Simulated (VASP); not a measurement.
# Mg3CdSe4 (I-43m) in VASP: single point with PBE

Aim: the single point of Mg3CdSe4 with PBE.

All numbers are computed with VASP 6.6.1; they aren't measurements. Logs are shortened: lines on timing, memory, paths and dates and some standing lists are left out, and cuts for length are marked.

## Step 1: The cell of the first run

It takes space group I-43m (No. 217, cubic). The conventional cell has a = 7.012 Å, b = 7.012 Å, c = 7.012 Å, α = 90.00°, β = 90.00°, γ = 90.00°. Within 3.8 Å of Mg (site symmetry -42m) lie 8 Se at 2.92 to 3.21 Å and 4 Mg at 3.51 Å and 2 Cd at 3.51 Å. Cd (site symmetry -43m) has 8 Se at 2.60 to 3.47 Å and 6 Mg at 3.51 Å within 3.6 Å. Se (site symmetry 3m) has 2 Cd at 2.60 to 3.47 Å and 6 Mg at 2.92 to 3.21 Å and 6 Se at 3.58 Å within 3.6 Å.

The cell was generated, and may not be a known phase.

## Step 2: Single point, PBE

The input, INCAR:

```
SYSTEM = Mg3CdSe4
  PREC = Accurate
  ENCUT = 600
  EDIFF = 1E-6
  ISMEAR = 0
  SIGMA = 0.15
  LREAL = .FALSE.
  LASPH = .TRUE.
  NELM = 120
  ALGO = Normal
  ISIF = 2
  LWAVE = .FALSE.
  LCHARG = .FALSE.
  GGA = PE
  NBANDS = 31
  GGA_COMPAT = .FALSE.
```

The input, KPOINTS:

```
regular mesh
0
G
  3 3 3
  0 0 0
```

The input, POSCAR:

```
Mg3CdSe4
1.0
   -3.5061063313      3.5061063313      3.5061063313
    3.5061063313     -3.5061063313      3.5061063313
    3.5061063313      3.5061063313     -3.5061063313
Mg Cd Se
3 1 4
Direct
    0.0000000000      0.5000000000      0.5000000000
    0.5000000000      0.0000000000      0.5000000000
    0.5000000000      0.5000000000      0.0000000000
    0.0000000000      0.0000000000      0.0000000000
    0.4280278551      0.4280278551      0.4280278551
    0.5719721449      0.0000000000      0.0000000000
    0.0000000000      0.0000000000      0.5719721449
    0.0000000000      0.5719721449      0.0000000000
```

Potentials or basis: VASP PAW PBE potentials, release 64 (Mg, Cd, Se).

The run is started by

```sh
$ cat potpaw_PBE.64/Mg/POTCAR potpaw_PBE.64/Cd/POTCAR potpaw_PBE.64/Se/POTCAR > POTCAR
$ mpirun -np 1 vasp_std > vasp.out
```

OUTCAR:

```text
SYSTEM = Mg3CdSe4
   PREC = Accurate
   ENCUT = 600
   EDIFF = 1E-6
   ISMEAR = 0
   LREAL = .FALSE.
   LASPH = .TRUE.
   NELM = 120
   ISIF = 2
   GGA = PE

 ion  position               nearest neighbor table
   1  0.000  0.500  0.500-   5 2.92   7 2.92   8 2.92   6 2.92   8 3.21   7 3.21   6 3.21   5 3.21
                             3 3.51   4 3.51   4 3.51   2 3.51   3 3.51   2 3.51
   2  0.500  0.000  0.500-   5 2.92   6 2.92   7 2.92   8 2.92   6 3.21   5 3.21   7 3.21   8 3.21
                             3 3.51   3 3.51   4 3.51   4 3.51   1 3.51   1 3.51
   3  0.500  0.500  0.000-   5 2.92   6 2.92   8 2.92   7 2.92   5 3.21   6 3.21   8 3.21   7 3.21
                             2 3.51   2 3.51   4 3.51   1 3.51   4 3.51   1 3.51
   4  0.000  0.000  0.000-   5 2.60   6 2.60   7 2.60   8 2.60   2 3.51   3 3.51   1 3.51   1 3.51
                             2 3.51   3 3.51
   5  0.428  0.428  0.428-   4 2.60   2 2.92   3 2.92   1 2.92   2 3.21   3 3.21   1 3.21
   6  0.572  0.000  0.000-   4 2.60   1 2.92   2 2.92   3 2.92   3 3.21   2 3.21   1 3.21
   7  0.000  0.000  0.572-   4 2.60   3 2.92   1 2.92   2 2.92   1 3.21   2 3.21   3 3.21
   8  0.000  0.572  0.000-   4 2.60   2 2.92   1 2.92   3 2.92   3 3.21   1 3.21   2 3.21

  LATTYP: Found a body centered cubic cell.
 ALAT       =     7.0122126626

  Lattice vectors:

 A1 = (  -3.5061063313,   3.5061063313,   3.5061063313)
 A2 = (   3.5061063313,  -3.5061063313,   3.5061063313)
 A3 = (   3.5061063313,   3.5061063313,  -3.5061063313)

Analysis of symmetry for initial positions (statically):
=====================================================================
 Subroutine PRICEL returns:
 Original cell was already a primitive cell.

 Routine SETGRP: Setting up the symmetry group for a
 body centered cubic supercell.

 Subroutine GETGRP returns: Found 24 space group operations
 (whereof 24 operations were pure point group operations)
 out of a pool of 48 trial point group operations.

The static configuration has the point symmetry T_d .

Analysis of symmetry for dynamics (positions and initial velocities):
=====================================================================
 Subroutine PRICEL returns:
 Original cell was already a primitive cell.

 Routine SETGRP: Setting up the symmetry group for a
 body centered cubic supercell.

 Subroutine GETGRP returns: Found 24 space group operations
 (whereof 24 operations were pure point group operations)
 out of a pool of 48 trial point group operations.

The dynamic configuration has the point symmetry T_d .

 Subroutine INISYM returns: Found 24 space group operations
 (whereof 24 operations are pure point group operations),
 and found     1 'primitive' translations
[... 95 lines left out ...]
   TEBEG  =    0.0;   TEEND  =   0.0 temperature during run
   PSTRESS=    0.0 pullay stress
   NELECT =      42.0000    total number of electrons
   NUPDOWN=      -1.0000    fix difference up-down
   EMIN   =  10.00;   EMAX   =-10.00  energy-range for DOS
   EFERMI =   0.00;   METHOD = LEGACY
   ISMEAR =     0;   SIGMA  =   0.15  broadening in eV -4-tet -1-fermi 0-gaus
   EFERMI_NEDOS =   21; number of points for ismear=-14 and -15
   IALGO  =     38    algorithm
   IMIX   =      4    mixing-type and parameters
     AMIX     =   0.40;   BMIX     =  1.00
     AMIX_MAG =   1.60;   BMIX_MAG =  1.00
  volume/ion in A,a.u.               =      21.55       145.43
  Fermi-wavevector in a.u.,A,eV,Ry     =   1.022460  1.932169 14.223854  1.045424
  Thomas-Fermi vector in A             =   2.156140
   LORBIT       =      0    0 simple, 1 ext, 2 COOP (PROOUT), +10 PAW based schemes
   GGA     = PE    functional components
   LHFCALC =     F    Hartree Fock is set to
   AEXX    =    0.0000 exact exchange contribution
   IVDW    =     0    specifies the selected vdW correction
   LEPSILON=     F    determine dielectric tensor
   LRPA    =     F    only Hartree local field effects (RPA)
 non-spin polarized calculation
 Gauss-broadening in eV      SIGMA  =   0.15
  energy-cutoff  :      600.00
  volume of cell :      172.40
 maximum number of plane-waves:      5775
 NGX is ok and might be reduce to    50
   NGX = 25   NGY = 25   NGZ = 25

 number of electron      42.0000001 magnetization

 Free energy of the ion-electron system (eV)
  ---------------------------------------------------
  ext. energy  EPLUGINS =         0.00000000
  ---------------------------------------------------
  free energy    TOTEN  =       -24.89371759 eV

  energy without entropy =      -24.88706024  energy(sigma->0) =      -24.89038891

 E-fermi :   3.4224     XC(G=0):  -9.6235

 val. band max:        3.2372869978   @ k =  -0.3333   0.3333   0.3333
 cond. band min:       3.4954081918   @ k =   0.0000   0.0000   0.0000
 fundamental gap:      0.2581211940
 Fermi energy:         3.4223852731

 k-point     1 :       0.0000    0.0000    0.0000
  band No.  band energies     occupation
      1      -9.8888      2.00000
      2      -8.5156      2.00000
      3      -8.5156      2.00000
      4      -8.5156      2.00000
      5      -4.5283      2.00000
      6      -4.5283      2.00000
[... 125 lines left out ...]
     30       8.6087      0.00000
     31       9.9272      0.00000

------------------------ aborting loop because EDIFF is reached ----------------------------------------

  FORCE on cell =-STRESS in cart. coord.  units (eV):
  Direction    XX          YY          ZZ          XY          YZ          ZX
  --------------------------------------------------------------------------------------
  -------------------------------------------------------------------------------------
  Total        0.2195535      0.2195535      0.2195535      0.0000000     -0.0000000     -0.0000000
  in kB        2.0404016      2.0404016      2.0404016      0.0000000     -0.0000000     -0.0000000
  external PRESSURE =       2.0404016 kB  Pullay stress =       0.0000000 kB

 VOLUME and BASIS-vectors are now :
 -----------------------------------------------------------------------------
  energy-cutoff  :      600.00
  volume of cell :      172.40
      direct lattice vectors                 reciprocal lattice vectors
    -3.506106331  3.506106331  3.506106331     0.000000000  0.142608339  0.142608339
     3.506106331 -3.506106331  3.506106331     0.142608339  0.000000000  0.142608339
     3.506106331  3.506106331 -3.506106331     0.142608339  0.142608339  0.000000000

 POSITION                                       TOTAL-FORCE (eV/Angst)
 -----------------------------------------------------------------------------------
      3.50611      0.00000      0.00000         0.000000      0.000000      0.000000
      0.00000      3.50611      0.00000         0.000000      0.000000      0.000000
      0.00000      0.00000      3.50611         0.000000      0.000000      0.000000
      0.00000      0.00000      0.00000         0.000000      0.000000     -0.000000
      1.50071      1.50071      1.50071         0.015111      0.015111      0.015111
     -2.00540      2.00540      2.00540         0.015111     -0.015111     -0.015111
      2.00540      2.00540     -2.00540        -0.015111     -0.015111      0.015111
      2.00540     -2.00540      2.00540        -0.015111      0.015111     -0.015111
 -----------------------------------------------------------------------------------
    total drift:                                0.000003      0.000003      0.000005

  FREE ENERGIE OF THE ION-ELECTRON SYSTEM (eV)
  ---------------------------------------------------
  free  energy   TOTEN  =       -24.8937175891 eV

  energy  without entropy=      -24.8870602380  energy(sigma->0) =      -24.89038891
```

stdout:

```text
POSCAR found type information on POSCAR MgCdSe
 POSCAR found :  3 types and       8 ions
 scaLAPACK will be used
 LDA part: xc-table for (Slater+PW92), standard interpolation
 POSCAR, INCAR and KPOINTS ok, starting setup
 FFT: planning ... GRIDC
 FFT: planning ... GRID_SOFT
 FFT: planning ... GRID
 WAVECAR not read
 entering main loop
```

Run time: 45 s. Hardware: 1 thread of Intel Xeon 8481C, shared host; peak memory 0.36 GiB.

Results:

```
Free energy            : -24.8937 eV
Pressure               : 0.2 GPa
Largest force          : 0.026 eV/Å
Band gap on the k mesh : 0.26 eV (least direct gap 0.66 eV)
```

Forces in eV/Å, atoms in the order of the input:
```
Mg   0.000  0.000  0.000
Mg   0.000  0.000  0.000
Mg   0.000  0.000  0.000
Cd   0.000  0.000  0.000
Se   0.015  0.015  0.015
Se   0.015 -0.015 -0.015
Se  -0.015 -0.015  0.015
Se  -0.015  0.015 -0.015
```

Levels at points of the mesh, in eV from the valence-band top:
```
           k point  band 19  band 20  band 21  band 22  band 23  band 24
(0.00, 0.00, 0.00)    -0.41    -0.41    -0.41     0.26     1.52     1.52
```

Caveat: the k points lie up to 0.42 Å⁻¹ apart; semilocal functionals underestimate gaps, and a narrow one can read as zero; an odd mesh through Γ misses points on the zone boundary, where band edges can lie.
